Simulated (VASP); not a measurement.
# CdSe (P6_3mc) in VASP: notebook

The runs below take CdSe through single point, with r2SCAN.

All numbers are computed with VASP 6.6.1; they aren't measurements. Logs are shortened: lines on timing, memory, paths and dates and some standing lists are left out, and cuts for length are marked.

## 1. The cell of the first run

Symmetry: P6_3mc, No. 186, hexagonal system. The conventional cell has a = 4.297 Å, b = 4.297 Å, c = 7.005 Å, α = 90.00°, β = 90.00°, γ = 120.00°. Within 3.5 Å of Cd (site symmetry 3m) lie 4 Se at 2.63 Å. Se (site symmetry 3m) has 4 Cd at 2.63 Å within 3.5 Å.

## 2. Single point, r2SCAN

Input file POSCAR:

```
CdSe
1.0
    4.2968878977      0.0000000000      0.0000000000
   -2.1484439488      3.7212140766      0.0000000000
    0.0000000000      0.0000000000      7.0046257945
Cd Se
2 2
Direct
    0.3333333333      0.6666666667      0.0045109626
    0.6666666667      0.3333333333      0.5045109626
    0.3333333333      0.6666666667      0.3804890374
    0.6666666667      0.3333333333      0.8804890374
```

Input file INCAR.step1:

```
SYSTEM = CdSe
PREC = Accurate ; ENCUT = 550
ISMEAR = 0 ; SIGMA = 0.02
LREAL = .FALSE. ; LASPH = .TRUE.
NELM = 120 ; NBANDS = 26
GGA = PE ; ALGO = Normal
EDIFF = 1E-5 ; LWAVE = .TRUE.
LCHARG = .FALSE. ; GGA_COMPAT = .FALSE.
```

Input file INCAR.step2:

```
SYSTEM = CdSe
PREC = Accurate ; ENCUT = 550
EDIFF = 1E-6 ; ISMEAR = 0
SIGMA = 0.02 ; LREAL = .FALSE.
LASPH = .TRUE. ; NELM = 120
ALGO = Normal ; ISIF = 2
LWAVE = .FALSE. ; LCHARG = .FALSE.
METAGGA = R2SCAN ; LMIXTAU = .TRUE.
NBANDS = 26 ; ISTART = 1
GGA_COMPAT = .FALSE.
```

Input file KPOINTS:

```
regular mesh
0
G
  6 6 4
  0 0 0
```

Potentials or basis: VASP PAW PBE potentials, release 64 (Cd, Se).

Launch:

```
$ cat potpaw_PBE.64/Cd/POTCAR potpaw_PBE.64/Se/POTCAR > POTCAR
$ cp INCAR.step1 INCAR
$ mpirun -np 1 vasp_std > vasp.out
$ cp INCAR.step2 INCAR
$ mpirun -np 1 vasp_std > vasp.out
```

OUTCAR:

```text
SYSTEM = CdSe
   PREC = Accurate
   ENCUT = 550
   EDIFF = 1E-6
   ISMEAR = 0
   LREAL = .FALSE.
   LASPH = .TRUE.
   NELM = 120
   ISIF = 2
   METAGGA = R2SCAN
   ISTART = 1

 ion  position               nearest neighbor table
   1  0.333  0.667  0.005-   4 2.63   4 2.63   4 2.63   3 2.63
   2  0.667  0.333  0.505-   3 2.63   3 2.63   3 2.63   4 2.63
   3  0.333  0.667  0.380-   2 2.63   2 2.63   2 2.63   1 2.63
   4  0.667  0.333  0.880-   1 2.63   1 2.63   1 2.63   2 2.63

  LATTYP: Found a hexagonal cell.
 ALAT       =     4.2968878977
 C/A-ratio  =     1.6301625645

  Lattice vectors:

 A1 = (   4.2968878977,   0.0000000000,   0.0000000000)
 A2 = (  -2.1484439488,   3.7212140766,   0.0000000000)
 A3 = (   0.0000000000,   0.0000000000,   7.0046257945)

Analysis of symmetry for initial positions (statically):
=====================================================================
 Subroutine PRICEL returns:
 Original cell was already a primitive cell.

 Routine SETGRP: Setting up the symmetry group for a
 hexagonal supercell.

 Subroutine GETGRP returns: Found 12 space group operations
 (whereof  6 operations were pure point group operations)
 out of a pool of 24 trial point group operations.

The static configuration has the point symmetry C_3v.
 The point group associated with its full space group is C_6v.

Analysis of symmetry for dynamics (positions and initial velocities):
=====================================================================
 Subroutine PRICEL returns:
 Original cell was already a primitive cell.

 Routine SETGRP: Setting up the symmetry group for a
 hexagonal supercell.

 Subroutine GETGRP returns: Found 12 space group operations
 (whereof  6 operations were pure point group operations)
 out of a pool of 24 trial point group operations.

The dynamic configuration has the point symmetry C_3v.
 The point group associated with its full space group is C_6v.

 Subroutine INISYM returns: Found 12 space group operations
 (whereof  6 operations are pure point group operations),
 and found     1 'primitive' translations

----------------------------------------------------------------------------------------

                                     Primitive cell

  volume of cell :     112.0014

  direct lattice vectors                    reciprocal lattice vectors
     4.296887898  0.000000000  0.000000000     0.232726574  0.134364750  0.000000000
    -2.148443949  3.721214077  0.000000000     0.000000000  0.268729500  0.000000000
     0.000000000  0.000000000  7.004625794     0.000000000  0.000000000  0.142762801

  length of vectors
     4.296887898  4.296887898  7.004625794     0.268729500  0.268729500  0.142762801

  position of ions in fractional coordinates (direct lattice)
     0.333333333  0.666666667  0.004510963
     0.666666667  0.333333333  0.504510963
     0.333333333  0.666666667  0.380489037
     0.666666667  0.333333333  0.880489037

  ion indices of the primitive-cell ions
   primitive index   ion index
                 1           1
                 2           2
                 3           3
                 4           4

----------------------------------------------------------------------------------------

 KPOINTS: regular mesh

Automatic generation of k-mesh.
 Grid dimensions read from file:
 generate k-points for:    6    6    4

 Generating k-lattice:

  Cartesian coordinates                     Fractional coordinates (reciprocal lattice)
     0.038787762  0.022394125  0.000000000     0.166666667  0.000000000  0.000000000
     0.000000000  0.044788250  0.000000000     0.000000000  0.166666667  0.000000000
     0.000000000  0.000000000  0.035690700     0.000000000  0.000000000  0.250000000

  Length of vectors
     0.044788250  0.044788250  0.035690700

  Shift w.r.t. Gamma in fractional coordinates (k-lattice)
     0.000000000  0.000000000  0.000000000

 Subroutine IBZKPT returns following result:
 ===========================================

 Found     21 irreducible k-points:

 Following reciprocal coordinates:
            Coordinates               Weight
  0.000000  0.000000  0.000000      1.000000
  0.166667  0.000000  0.000000      6.000000
  0.333333  0.000000  0.000000      6.000000
  0.500000  0.000000  0.000000      3.000000
  0.166667  0.166667  0.000000      6.000000
  0.333333  0.166667  0.000000     12.000000
[... 13 lines left out ...]
  0.333333  0.166667  0.500000     12.000000
  0.333333  0.333333  0.500000      2.000000
   k-points           NKPTS =     21   k-points in BZ     NKDIM =     21   number of bands    NBANDS=     26
   number of dos      NEDOS =    301   number of ions     NIONS =      4
   total plane-waves  NPLWV =  69984
   dimension x,y,z NGX =    36 NGY =   36 NGZ =   54
   dimension x,y,z NGXF=    72 NGYF=   72 NGZF=  108
   ions per type =               2   2
   NGX,Y,Z   is equivalent  to a cutoff of  13.93, 13.93, 12.82 a.u.
   NGXF,Y,Z  is equivalent  to a cutoff of  27.86, 27.86, 25.63 a.u.
 SYSTEM =  CdSe
   PREC   = accura    normal or accurate (medium, high low for compatibility)
   ISTART =      1    job   : 0-new  1-cont  2-samecut
   ICHARG =      0    charge: 1-file 2-atom 10-const
   ISPIN  =      1    spin polarized calculation?
   LNONCOLLINEAR =      F non collinear calculations
   LSORBIT =      F    spin-orbit coupling
   LASPH  =      T    aspherical Exc in radial PAW
   ENCUT  =  550.0 eV  40.42 Ry    6.36 a.u.   8.22  8.22 13.39*2*pi/ulx,y,z
   NELM   =    120;   NELMIN=  2; NELMDL=  0     # of ELM steps
   EDIFF  = 0.1E-05   stopping-criterion for ELM
   LREAL  =      F    real-space projection
[... 7 lines left out ...]
   TEBEG  =    0.0;   TEEND  =   0.0 temperature during run
   PSTRESS=    0.0 pullay stress
   NELECT =      36.0000    total number of electrons
   NUPDOWN=      -1.0000    fix difference up-down
   EMIN   =  10.00;   EMAX   =-10.00  energy-range for DOS
   EFERMI =   0.00;   METHOD = LEGACY
   ISMEAR =     0;   SIGMA  =   0.02  broadening in eV -4-tet -1-fermi 0-gaus
   EFERMI_NEDOS =   21; number of points for ismear=-14 and -15
   IALGO  =     38    algorithm
   IMIX   =      4    mixing-type and parameters
     AMIX     =   0.40;   BMIX     =  1.00
     AMIX_MAG =   1.60;   BMIX_MAG =  1.00
  volume/ion in A,a.u.               =      28.00       188.96
  Fermi-wavevector in a.u.,A,eV,Ry     =   1.121419  2.119174 17.110413  1.257580
  Thomas-Fermi vector in A             =   2.258072
   LORBIT       =      0    0 simple, 1 ext, 2 COOP (PROOUT), +10 PAW based schemes
   METAGGA = R2SCAN    functional components
   LHFCALC =     F    Hartree Fock is set to
   AEXX    =    0.0000 exact exchange contribution
   IVDW    =     0    specifies the selected vdW correction
   LEPSILON=     F    determine dielectric tensor
   LRPA    =     F    only Hartree local field effects (RPA)
 non-spin polarized calculation
 Gauss-broadening in eV      SIGMA  =   0.02
  energy-cutoff  :      550.00
  volume of cell :      112.00
 maximum number of plane-waves:      3306
 NGX is ok and might be reduce to    36

 number of electron      35.9999994 magnetization

 Free energy of the ion-electron system (eV)
  ---------------------------------------------------
  ext. energy  EPLUGINS =         0.00000000
  ---------------------------------------------------
  free energy    TOTEN  =       -71.80652665 eV

  energy without entropy =      -71.80652665  energy(sigma->0) =      -71.80652665

 E-fermi :   0.7982     XC(G=0):  -9.4423

 val. band max:        0.6836069814   @ k =   0.0000   0.0000   0.0000
 cond. band min:       1.8511863851   @ k =   0.0000   0.0000   0.0000
 fundamental gap:      1.1675794037
 Fermi energy:         0.7982009836

 k-point     1 :       0.0000    0.0000    0.0000
  band No.  band energies     occupation
      1     -12.3688      2.00000
      2     -11.9791      2.00000
      3      -7.4897      2.00000
      4      -7.4833      2.00000
      5      -7.4833      2.00000
      6      -7.4085      2.00000
[... 18 lines left out ...]
     25       8.2684      0.00000
     26       8.8621      0.00000

 k-point     2 :       0.1667    0.0000    0.0000
  band No.  band energies     occupation
      1     -12.2836      2.00000
      2     -11.9412      2.00000
      3      -7.4626      2.00000
      4      -7.4525      2.00000
      5      -7.4131      2.00000
      6      -7.3665      2.00000
[... 18 lines left out ...]
     25       8.3746      0.00000
     26       8.9230      0.00000

 k-point     3 :       0.3333    0.0000    0.0000
  band No.  band energies     occupation
      1     -12.0979      2.00000
      2     -11.8773      2.00000
      3      -7.4153      2.00000
      4      -7.4030      2.00000
      5      -7.2895      2.00000
      6      -7.2795      2.00000
[... 18 lines left out ...]
     25       9.0101      0.00000
     26       9.5886      0.00000

 k-point     4 :       0.5000    0.0000    0.0000
  band No.  band energies     occupation
      1     -11.9866      2.00000
      2     -11.8625      2.00000
      3      -7.3988      2.00000
      4      -7.3859      2.00000
      5      -7.2391      2.00000
      6      -7.2217      2.00000
[... 18 lines left out ...]
     25       9.1328      0.00000
     26      11.0271      0.00000
[... 409 lines left out ...]
      1     -12.0139      2.00000
      2     -12.0139      2.00000
      3      -7.3764      2.00000
      4      -7.3764      2.00000
      5      -7.3532      2.00000
      6      -7.3532      2.00000
[... 18 lines left out ...]
     25       8.7406      0.00000
     26       8.7406      0.00000

 k-point    20 :       0.3333    0.1667    0.5000
  band No.  band energies     occupation
      1     -11.9181      2.00000
      2     -11.9181      2.00000
      3      -7.3473      2.00000
      4      -7.3473      2.00000
      5      -7.3147      2.00000
      6      -7.3147      2.00000
[... 18 lines left out ...]
     25       9.2334      0.00000
     26       9.2334      0.00000

 k-point    21 :       0.3333    0.3333    0.5000
  band No.  band energies     occupation
      1     -11.8870      2.00000
      2     -11.8870      2.00000
      3      -7.3245      2.00000
      4      -7.3245      2.00000
      5      -7.3124      2.00000
      6      -7.3124      2.00000
[... 18 lines left out ...]
     25      10.0281      0.00000
     26      10.0281      0.00000

------------------------ aborting loop because EDIFF is reached ----------------------------------------

  FORCE on cell =-STRESS in cart. coord.  units (eV):
  Direction    XX          YY          ZZ          XY          YZ          ZX
  --------------------------------------------------------------------------------------
  -------------------------------------------------------------------------------------
  Total        1.3532527      1.3532527      1.3605330      0.0000000      0.0000000      0.0000000
  in kB       19.3582396     19.3582396     19.4623846      0.0000000      0.0000000      0.0000000
  external PRESSURE =      19.3929546 kB  Pullay stress =       0.0000000 kB

 VOLUME and BASIS-vectors are now :
 -----------------------------------------------------------------------------
  energy-cutoff  :      550.00
  volume of cell :      112.00
      direct lattice vectors                 reciprocal lattice vectors
     4.296887898  0.000000000  0.000000000     0.232726574  0.134364750  0.000000000
    -2.148443949  3.721214077  0.000000000     0.000000000  0.268729500  0.000000000
     0.000000000  0.000000000  7.004625794     0.000000000  0.000000000  0.142762801

 POSITION                                       TOTAL-FORCE (eV/Angst)
 -----------------------------------------------------------------------------------
     -0.00000      2.48081      0.03160         0.000000     -0.000000      0.004508
      2.14844      1.24040      3.53391         0.000000      0.000000      0.004508
     -0.00000      2.48081      2.66518         0.000000     -0.000000     -0.004508
      2.14844      1.24040      6.16750        -0.000000      0.000000     -0.004508
 -----------------------------------------------------------------------------------
    total drift:                               -0.000000      0.000000      0.002796

  FREE ENERGIE OF THE ION-ELECTRON SYSTEM (eV)
  ---------------------------------------------------
  free  energy   TOTEN  =       -71.8065266481 eV

  energy  without entropy=      -71.8065266481  energy(sigma->0) =      -71.80652665
```

It used 220 s of CPU time on 1 thread of Intel Xeon 8481C (shared host).

What came out:

* Free energy: -71.8065 eV
* Pressure: 1.9 GPa
* Largest force: 0.005 eV/Å
* Band gap on the k mesh: 1.17 eV

Forces on the atoms (eV/Å):
```
Cd   0.000  0.000  0.005
Cd   0.000  0.000  0.005
Se   0.000  0.000 -0.005
Se   0.000  0.000 -0.005
```

Levels at points of the mesh, in eV from the valence-band top:
| k point | band 14 | band 15 | band 16 | band 17 | band 18 | band 19 | band 20 | band 21 | band 22 | band 23 |
| --- | --- | --- | --- | --- | --- | --- | --- | --- | --- | --- |
| (0.00, 0.00, 0.00) | -0.78 | -0.78 | -0.05 | 0.00 | 0.00 | 1.17 | 2.67 | 6.38 | 6.38 | 6.69 |
| (0.50, 0.00, 0.00) | -3.66 | -2.72 | -1.91 | -1.36 | -0.77 | 3.70 | 3.70 | 5.09 | 6.67 | 6.94 |
| (0.00, 0.00, 0.50) | -2.64 | -0.41 | -0.41 | -0.41 | -0.41 | 2.85 | 2.85 | 6.32 | 6.32 | 6.77 |
| (0.50, 0.00, 0.50) | -4.26 | -1.39 | -1.39 | -1.38 | -1.38 | 3.35 | 3.35 | 5.28 | 5.28 | 8.23 |

Caveat: the PAW data sets were made with another functional, which shifts forces and pressure a little. r2SCAN opens gaps a little over a GGA but as a rule still falls short of measured ones.

## 3. Single point, r2SCAN

This run uses another cell than the first one, of 28.10 Å³/atom.

Input file POSCAR:

```
CdSe
1.0
    4.3000000000      0.0000000000      0.0000000000
   -2.1500000000      3.7239092363      0.0000000000
    0.0000000000      0.0000000000      7.0200000000
Cd Se
2 2
Direct
    0.3333333333      0.6666666667      0.0000000000
    0.6666666667      0.3333333333      0.5000000000
    0.3333333333      0.6666666667      0.3850000000
    0.6666666667      0.3333333333      0.8850000000
```

Input file INCAR.step1:

```
  PREC = Accurate
  ENCUT = 550
  ISMEAR = 0
  SIGMA = 0.1
  LREAL = False
  LASPH = True
  NELM = 120
  NBANDS = 26
  GGA = PE
  ALGO = Normal
  EDIFF = 1E-5
  LWAVE = True
  LCHARG = False
  GGA_COMPAT = False
```

Input file INCAR.step2:

```
  PREC = Accurate
  ENCUT = 550
  EDIFF = 1E-6
  ISMEAR = 0
  SIGMA = 0.1
  LREAL = False
  LASPH = True
  NELM = 120
  ALGO = Normal
  ISIF = 2
  LWAVE = False
  LCHARG = True
  METAGGA = R2SCAN
  LMIXTAU = True
  LELF = True
  LVHAR = True
  NBANDS = 26
  ISTART = 1
  GGA_COMPAT = False
```

Input file KPOINTS:

```
regular mesh
0
Gamma
  6 6 4
```

Potentials or basis: VASP PAW PBE potentials, release 64 (Cd, Se).

Launch:

```
$ cat potpaw_PBE.64/Cd/POTCAR potpaw_PBE.64/Se/POTCAR > POTCAR
$ cp INCAR.step1 INCAR
$ mpirun -np 1 vasp_std > vasp.out
$ cp INCAR.step2 INCAR
$ mpirun -np 1 vasp_std > vasp.out
```

Run time: 3.7 min. Hardware: 1 thread of Intel Xeon 8481C, shared host; peak memory 0.3 GiB.

The run converged. Its results:

```yaml
Free_energy: -71.7912 eV
Pressure: 1.8 GPa
Largest_force: 0.287 eV/Å
Band_gap_on_the_k_mesh: 1.19 eV
```

Forces in eV/Å, atoms in the order of the input:
```
Cd   0.000  0.000  0.287
Cd   0.000  0.000  0.287
Se   0.000  0.000 -0.287
Se   0.000  0.000 -0.287
```

Stress tensor (GPa, compression positive):
```
2.54 0.00 0.00
0.00 2.54 0.00
0.00 0.00 0.41
```

Levels at points of the mesh, in eV from the valence-band top:
| k point | band 15 | band 16 | band 17 | band 18 | band 19 | band 20 | band 21 | band 22 |
| --- | --- | --- | --- | --- | --- | --- | --- | --- |
| (0.00, 0.00, 0.00) | -0.73 | -0.01 | 0.00 | 0.00 | 1.19 | 2.59 | 6.39 | 6.39 |
| (0.50, 0.00, 0.00) | -2.60 | -1.89 | -1.25 | -0.84 | 3.68 | 3.70 | 5.12 | 6.66 |
| (0.00, 0.00, 0.50) | -0.38 | -0.38 | -0.38 | -0.38 | 2.80 | 2.80 | 6.29 | 6.29 |
| (0.50, 0.00, 0.50) | -1.40 | -1.40 | -1.31 | -1.31 | 3.39 | 3.39 | 5.21 | 5.21 |

Caveat: the PAW data sets were made with another functional, which shifts forces and pressure a little. r2SCAN opens gaps a little over a GGA but as a rule still falls short of measured ones.
